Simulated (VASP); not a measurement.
# La8Ga7O24 (a cell with a defect) in VASP: single point with PBEsol

Aim: the single point of La8Ga7O24 (a cell with a defect) with PBEsol.

Program: VASP 6.6.1. These are calculated values, not measurements. Logs are shortened: lines on timing, memory, paths and dates and some standing lists are left out, and cuts for length are marked.

## 1. The cell of the first run

The cell holds a defect, 39 atoms: a = 7.729 Å, b = 7.729 Å, c = 7.729 Å, α = 90.00°, β = 90.00°, γ = 90.00°.

## 2. Single point, PBEsol, collinear spin

INCAR

```
SYSTEM = La8Ga7O24
PREC     = Accurate       ! precision mode
ENCUT    = 520            ! plane-wave cutoff, eV
EDIFF    = 1E-7           ! SCF threshold, eV
ISMEAR   = -1             ! smearing method
SIGMA    = 0.05           ! smearing width, eV
LREAL    = Auto         
LASPH    = .TRUE.         ! aspherical terms in the spheres
NELM     = 150            ! most SCF steps
ALGO     = Normal         ! electronic algorithm
ISIF     = 2              ! what is computed and relaxed
LWAVE    = .FALSE.        ! write WAVECAR
LCHARG   = .FALSE.        ! write CHGCAR
ISPIN    = 2              ! spin polarisation
MAGMOM   = 0 0 0 0 0 0 0 0 0 0 0 0 0 0 0 0.333 0.333 0 0 0 0 0 0 0.333 0 0 0 0.333 0 0 0 0.333 0 0.333 0 0 0 0 0 ! initial moments
LORBIT   = 11             ! projections on sites
NUPDOWN  = 2.0            ! fixed moment
LMAXMIX  = 6              ! l up to which the mixer works
GGA      = PS             ! functional
NBANDS   = 190            ! bands
NELECT   = 322.0        
ISYM     = 0
```

KPOINTS

```
Automatic mesh
0
Gamma
  1 1 1
  0.25 0.25 0.25
```

POSCAR

```
La8Ga7O24
1.0
    7.7293080000      0.0000000000      0.0000000000
    0.0000000000      7.7293080000      0.0000000000
    0.0000000000      0.0000000000      7.7293080000
La Ga O
8 7 24
Direct
    0.0184390000      0.9905530000      0.0030680000
    0.9980620000      0.0277110000      0.4909580000
    0.0273900000      0.4814580000      0.0092690000
    0.9860360000      0.5104470000      0.5010590000
    0.5151740000      0.9925600000      0.9995850000
    0.4716730000      0.0166780000      0.4914970000
    0.5016170000      0.4767350000      0.0078570000
    0.4824710000      0.5080190000      0.4970550000
    0.2496690000      0.2496460000      0.7513130000
    0.2507040000      0.7500840000      0.2502440000
    0.2510520000      0.7503270000      0.7500440000
    0.7485410000      0.2498950000      0.2502030000
    0.7490470000      0.2506350000      0.7493550000
    0.7509230000      0.7510920000      0.2506340000
    0.7497880000      0.7504400000      0.7491030000
    0.2188680000      0.2280750000      0.9924900000
    0.2758880000      0.2725010000      0.5073860000
    0.2867450000      0.7820890000      0.9989490000
    0.2173520000      0.7159500000      0.5013400000
    0.7786440000      0.2914980000      0.9983410000
    0.7175050000      0.2090340000      0.5010890000
    0.7001490000      0.7191420000      0.9996260000
    0.8031690000      0.7822470000      0.5004040000
    0.9883490000      0.2815930000      0.2847170000
    0.9976320000      0.2792960000      0.7132500000
    0.9990550000      0.7227760000      0.2082330000
    0.0006410000      0.7206890000      0.7964730000
    0.5080470000      0.2240330000      0.2148550000
    0.5012590000      0.2215500000      0.7850260000
    0.5027500000      0.7764970000      0.2914050000
    0.5002740000      0.7800640000      0.7038090000
    0.2226090000      0.9906990000      0.2784900000
    0.2196020000      0.9982130000      0.7175860000
    0.2766560000      0.5085510000      0.2212600000
    0.2792890000      0.5016360000      0.7818030000
    0.7762960000      0.9987920000      0.2092530000
    0.7804980000      0.0005700000      0.7936960000
    0.7252980000      0.5024090000      0.2907540000
    0.7192750000      0.5001230000      0.7071400000
```

Potentials or basis: VASP PAW PBE potentials, release 64 (La, Ga_d, O).

Run with:

```sh
$ cat potpaw_PBE.64/La/POTCAR potpaw_PBE.64/Ga_d/POTCAR potpaw_PBE.64/O/POTCAR > POTCAR
$ mpirun -np 1 vasp_std > vasp.out
```

OUTCAR:

```text
SYSTEM = La8Ga7O24
   PREC = Accurate
   ENCUT = 520
   EDIFF = 1E-7
   ISMEAR = -1
   LREAL = Auto
   LASPH = .TRUE.
   NELM = 150
   ISIF = 2
   ISPIN = 2
   LORBIT = 11
   NUPDOWN = 2.0
   GGA = PS
   NELECT = 322.0
   ISYM = 0

 ion  position               nearest neighbor table
   1  0.018  0.991  0.003-  16 2.40  37 2.45  36 2.46  26 2.61  18 2.63  27 2.63  32 2.65  33 2.70
                            10 3.21  11 3.24
   2  0.998  0.028  0.491-  32 2.41  23 2.42  33 2.46  24 2.53  21 2.58  25 2.59  36 2.78  12 3.18
                            13 3.27   9 3.28   6 3.66
   3  0.027  0.481  0.009-  20 2.42  26 2.43  16 2.46  27 2.48  34 2.54  35 2.63  24 2.65  25 2.78
                             9 3.18  10 3.28   7 3.67
   4  0.986  0.510  0.501-  19 2.39  25 2.43  24 2.43  23 2.53  38 2.59  39 2.61  26 2.80  27 2.80
                            15 3.23  14 3.24
   5  0.515  0.993  1.000-  18 2.40  29 2.43  28 2.44  22 2.55  36 2.59  37 2.60  30 2.81  31 2.82
                            15 3.25  14 3.25
   6  0.472  0.017  0.491-  21 2.41  30 2.43  31 2.47  17 2.49  32 2.54  33 2.62  28 2.69  29 2.78
                             9 3.20  10 3.26   2 3.66
   7  0.502  0.477  0.008-  34 2.41  22 2.42  35 2.46  28 2.53  20 2.58  29 2.62  38 2.79  12 3.20
                            13 3.27   9 3.29   3 3.67
   8  0.482  0.508  0.497-  17 2.42  39 2.45  38 2.46  19 2.60  30 2.62  31 2.64  34 2.66  35 2.70
                            10 3.22  11 3.25
   9  0.250  0.250  0.751-  16 1.89  17 1.90  29 1.97  33 1.97  35 1.98  25 1.98   3 3.18   6 3.20
[... 9 lines left out ...]
  14  0.751  0.751  0.251-  36 1.95  30 1.95  38 1.96  26 1.96  23 1.99  22 1.99   4 3.24   5 3.25

  15  0.750  0.750  0.749-  31 1.97  39 1.98  37 1.98  23 1.98  27 1.99  22 1.99   4 3.23   5 3.25

  16  0.219  0.228  0.992-   9 1.89   1 2.40   3 2.46
  17  0.276  0.273  0.507-   9 1.90   8 2.42   6 2.49
  18  0.287  0.782  0.999-  11 1.96  10 1.98   5 2.40   1 2.63
  19  0.217  0.716  0.501-  11 1.96  10 1.98   4 2.39   8 2.60
  20  0.779  0.291  0.998-  13 1.96  12 1.99   3 2.42   7 2.58
  21  0.718  0.209  0.501-  13 1.96  12 1.98   6 2.41   2 2.58
  22  0.700  0.719  1.000-  15 1.99  14 1.99   7 2.42   5 2.55
  23  0.803  0.782  0.500-  15 1.98  14 1.99   2 2.42   4 2.53
  24  0.988  0.282  0.285-  12 1.89   4 2.43   2 2.53   3 2.65
  25  0.998  0.279  0.713-  13 1.95   9 1.98   4 2.43   2 2.59   3 2.78
  26  0.999  0.723  0.208-  14 1.96  10 1.98   3 2.43   1 2.61   4 2.80
  27  0.001  0.721  0.796-  11 1.98  15 1.99   3 2.48   1 2.63   4 2.80
  28  0.508  0.224  0.215-  12 1.89   5 2.44   7 2.53   6 2.69
  29  0.501  0.222  0.785-  13 1.95   9 1.97   5 2.43   7 2.62   6 2.78
  30  0.503  0.776  0.291-  14 1.95  10 1.98   6 2.43   8 2.62   5 2.81
  31  0.500  0.780  0.704-  11 1.97  15 1.97   6 2.47   8 2.64   5 2.82
  32  0.223  0.991  0.278-  10 1.89   2 2.41   6 2.54   1 2.65
  33  0.220  0.998  0.718-  11 1.95   9 1.97   2 2.46   6 2.62   1 2.70
  34  0.277  0.509  0.221-  10 1.89   7 2.41   3 2.54   8 2.66
  35  0.279  0.502  0.782-  11 1.95   9 1.98   7 2.46   3 2.63   8 2.70
  36  0.776  0.999  0.209-  14 1.95  12 1.98   1 2.46   5 2.59   2 2.78
  37  0.780  0.001  0.794-  13 1.98  15 1.98   1 2.45   5 2.60
  38  0.725  0.502  0.291-  14 1.96  12 1.98   8 2.46   4 2.59   7 2.79
  39  0.719  0.500  0.707-  13 1.97  15 1.98   8 2.45   4 2.61

IMPORTANT INFORMATION: All symmetrisations will be switched off!
NOSYMM: (Re-)initialisation of all symmetry stuff for point group C_1.

----------------------------------------------------------------------------------------

                                     Primitive cell

  volume of cell :     461.7659

  direct lattice vectors                    reciprocal lattice vectors
     7.729308000  0.000000000  0.000000000     0.129377688  0.000000000  0.000000000
     0.000000000  7.729308000  0.000000000     0.000000000  0.129377688  0.000000000
     0.000000000  0.000000000  7.729308000     0.000000000  0.000000000  0.129377688

  length of vectors
     7.729308000  7.729308000  7.729308000     0.129377688  0.129377688  0.129377688

  position of ions in fractional coordinates (direct lattice)
     0.018439000  0.990553000  0.003068000
     0.998062000  0.027711000  0.490958000
     0.027390000  0.481458000  0.009269000
     0.986036000  0.510447000  0.501059000
     0.515174000  0.992560000  0.999585000
     0.471673000  0.016678000  0.491497000
[... 31 lines left out ...]
     0.725298000  0.502409000  0.290754000
     0.719275000  0.500123000  0.707140000

  ion indices of the primitive-cell ions
   primitive index   ion index
                 1           1
                 2           2
                 3           3
                 4           4
                 5           5
                 6           6
[... 31 lines left out ...]
                38          38
[... 53 lines left out ...]
   LREAL  =      T    real-space projection
   EDIFFG = 0.1E-05   stopping-criterion for IOM
   NSW    =      0    number of steps for IOM
   IBRION =     -1    ionic relax: 0-MD 1-quasi-New 2-CG
   NFREE  =      0    steps in history (QN), initial steepest desc. (CG)
   ISIF   =      2    stress and relaxation
   ISYM   =      0    0-nonsym 1-usesym 2-fastsym
   POTIM  = 0.5000    time-step for ionic-motion
   TEBEG  =    0.0;   TEEND  =   0.0 temperature during run
   PSTRESS=    0.0 pullay stress
   NELECT =     322.0000    total number of electrons
   NUPDOWN=       2.0000    fix difference up-down
   EMIN   =  10.00;   EMAX   =-10.00  energy-range for DOS
   EFERMI =   0.00;   METHOD = LEGACY
   ISMEAR =    -1;   SIGMA  =   0.05  broadening in eV -4-tet -1-fermi 0-gaus
   EFERMI_NEDOS =   21; number of points for ismear=-14 and -15
   IALGO  =     38    algorithm
   IMIX   =      4    mixing-type and parameters
     AMIX     =   0.40;   BMIX     =  1.00
     AMIX_MAG =   1.60;   BMIX_MAG =  1.00
  volume/ion in A,a.u.               =      11.84        79.90
  Fermi-wavevector in a.u.,A,eV,Ry     =   1.451731  2.743374 28.674593  2.107523
  Thomas-Fermi vector in A             =   2.569194
   LORBIT       =     11    0 simple, 1 ext, 2 COOP (PROOUT), +10 PAW based schemes
   GGA     = PS    functional components
   LHFCALC =     F    Hartree Fock is set to
   AEXX    =    0.0000 exact exchange contribution
   IVDW    =     0    specifies the selected vdW correction
   LEPSILON=     F    determine dielectric tensor
   LRPA    =     F    only Hartree local field effects (RPA)
 spin polarized calculation
  energy-cutoff  :      520.00
  volume of cell :      461.77
 maximum number of plane-waves:     12452
 NGX is ok and might be reduce to    60
   NGX = 29   NGY = 29   NGZ = 29

 number of electron     322.0000019 magnetization       2.0000002

 Free energy of the ion-electron system (eV)
  ---------------------------------------------------
  ext. energy  EPLUGINS =         0.00000000
  ---------------------------------------------------
  free energy    TOTEN  =      -299.37446338 eV

  energy without entropy =     -299.15627518  energy(sigma->0) =     -299.26536928

 E-fermi :   6.2591     XC(G=0): -11.9446

 val. band max:        6.2510099115   @ k =   0.2500   0.2500   0.2500
 cond. band min:       6.2247688057   @ k =   0.2500   0.2500   0.2500
 fundamental gap:     -0.0262411058
 Fermi energy:         6.2158682702

 spin component 1

 k-point     1 :       0.2500    0.2500    0.2500
  band No.  band energies     occupation
      1     -23.4540      1.00000
      2     -23.4204      1.00000
      3     -23.3872      1.00000
      4     -23.3618      1.00000
      5     -23.3474      1.00000
      6     -23.3197      1.00000
[... 693 lines left out ...]
    172      11.4104      0.00000
    173      11.4255      0.00000
 Fermi energy:         6.2591062782

 spin component 2

 k-point     1 :       0.2500    0.2500    0.2500
  band No.  band energies     occupation
      1     -23.4535      1.00000
      2     -23.4201      1.00000
      3     -23.3871      1.00000
      4     -23.3618      1.00000
      5     -23.3475      1.00000
      6     -23.3199      1.00000
[... 693 lines left out ...]
    172      11.4119      0.00000
    173      11.4281      0.00000
 [bands above 173 left out]

------------------------ aborting loop because EDIFF is reached ----------------------------------------

  FORCE on cell =-STRESS in cart. coord.  units (eV):
  Direction    XX          YY          ZZ          XY          YZ          ZX
  --------------------------------------------------------------------------------------
  -------------------------------------------------------------------------------------
  Total       -3.7645401     -3.7695681     -5.0402295      1.7954592      1.1951187     -0.9162592
  in kB      -13.0617291    -13.0791747    -17.4879561      6.2296593      4.1466728     -3.1791211
  external PRESSURE =     -14.5429533 kB  Pullay stress =       0.0000000 kB

 VOLUME and BASIS-vectors are now :
 -----------------------------------------------------------------------------
  energy-cutoff  :      520.00
  volume of cell :      461.77
      direct lattice vectors                 reciprocal lattice vectors
     7.729308000  0.000000000  0.000000000     0.129377688  0.000000000  0.000000000
     0.000000000  7.729308000  0.000000000     0.000000000  0.129377688  0.000000000
     0.000000000  0.000000000  7.729308000     0.000000000  0.000000000  0.129377688

 POSITION                                       TOTAL-FORCE (eV/Angst)
 -----------------------------------------------------------------------------------
      0.14252      7.65629      0.02371        -0.017447      0.030449      0.051668
      7.71433      0.21419      3.79477        -0.041763     -0.016694     -0.026620
      0.21171      3.72134      0.07164        -0.122465      0.005697      0.210976
      7.62138      3.94540      3.87284         0.099315     -0.131768     -0.225968
      3.98194      7.67180      7.72610        -0.054201      0.046895      0.234395
      3.64571      0.12891      3.79893         0.037085      0.129524     -0.233877
[... 31 lines left out ...]
      5.60605      3.88327      2.24733        -0.145938      0.063469      0.039194
      5.55950      3.86560      5.46570         0.009696      0.083093     -0.025770
 -----------------------------------------------------------------------------------
    total drift:                               -0.002833      0.009176     -0.002274

  FREE ENERGIE OF THE ION-ELECTRON SYSTEM (eV)
  ---------------------------------------------------
  free  energy   TOTEN  =      -299.3744633750 eV

  energy  without entropy=     -299.1562751840  energy(sigma->0) =     -299.26536928

 total charge

# of ion       s       p       d       f       tot
--------------------------------------------------
    1        2.026   5.684   0.581   0.215   8.506
    2        2.027   5.684   0.593   0.217   8.521
    3        2.029   5.684   0.599   0.220   8.531
    4        2.027   5.683   0.601   0.220   8.532
    5        2.027   5.682   0.597   0.218   8.524
    6        2.029   5.683   0.598   0.219   8.529
[... 31 lines left out ...]
   38        1.559   3.449   0.000   0.000   5.008
   39        1.556   3.451   0.000   0.000   5.007
--------------------------------------------------
tot         58.451 133.453  76.835   1.739 270.479

 magnetization (x)

# of ion       s       p       d       f       tot
--------------------------------------------------
    1       -0.000   0.002  -0.003  -0.001  -0.002
    2       -0.000   0.002  -0.005  -0.001  -0.003
    3       -0.000   0.003  -0.005  -0.001  -0.003
    4       -0.000   0.003  -0.004  -0.001  -0.003
    5       -0.000   0.002  -0.003  -0.001  -0.002
    6       -0.000   0.003  -0.004  -0.001  -0.003
[... 31 lines left out ...]
   38        0.001   0.069   0.000   0.000   0.070
   39        0.000   0.024   0.000   0.000   0.024
--------------------------------------------------
tot          0.000   1.708   0.055  -0.006   1.757
```

Wall time 79 min (1 thread of AMD EPYC 7R13 (Zen 3), shared host); peak memory 0.94 GiB.

What came out:

* Free energy: -299.3745 eV
* Largest force: 0.280 eV/Å
* Net moment: 2.00 μB per cell
* Site moments: La -0.00; Ga +0.01, +0.02, +0.00, -0.00 (each value once); O +0.12, +0.15, +0.06, +0.05, +0.04, +0.03, +0.18, +0.16, +0.19, +0.02, +0.07 (each value once) μB
* Valence electrons inside the program's atomic spheres: La 8.51, 8.52, 8.53, 8.50 (each value once); Ga 11.85, 11.84, 11.76, 11.74, 11.69 (each value once); O 4.95, 4.94, 5.01, 5.00, 5.02 (each value once)

Forces in eV/Å, atoms in the order of the input:
```
La  -0.017  0.030  0.052
La  -0.042 -0.017 -0.027
La  -0.122  0.006  0.211
La   0.099 -0.132 -0.226
La  -0.054  0.047  0.234
La   0.037  0.130 -0.234
La   0.088  0.019  0.081
La  -0.075 -0.119 -0.122
Ga  -0.025  0.039 -0.160
Ga  -0.016 -0.040 -0.020
Ga  -0.075 -0.034  0.022
Ga  -0.004  0.063 -0.030
Ga   0.068 -0.041  0.028
Ga   0.006 -0.054 -0.043
Ga   0.075  0.032  0.076
O    0.002 -0.113 -0.011
O    0.110  0.055  0.080
O   -0.014  0.055 -0.049
O    0.018  0.004  0.032
O    0.028  0.028 -0.026
O   -0.018 -0.046  0.040
O   -0.022 -0.004  0.028
O   -0.043  0.031 -0.014
O    0.079 -0.124  0.003
O   -0.099 -0.020  0.074
O   -0.005  0.054 -0.028
O    0.002 -0.065  0.004
O    0.018  0.016  0.010
O    0.006  0.003 -0.029
O   -0.023 -0.022  0.056
O    0.011  0.061 -0.017
O   -0.015  0.103  0.013
O    0.016  0.019 -0.031
O    0.055 -0.045  0.006
O    0.040 -0.016  0.043
O    0.086 -0.018 -0.021
O   -0.040 -0.036 -0.020
O   -0.146  0.063  0.039
O    0.010  0.083 -0.026
```

Caveat: the k points lie up to 0.41 Å⁻¹ apart; the cell carries a net charge on a neutralising background, which shifts energy and pressure; the cell is charged against a uniform background, so pressure and absolute levels hang on convention; the PAW data sets were made with another functional, which shifts forces and pressure a little; spin-orbit coupling is left out, which moves the levels of the heavy elements; the total moment is fixed, so each spin has its own Fermi level and the state may be an excited one.
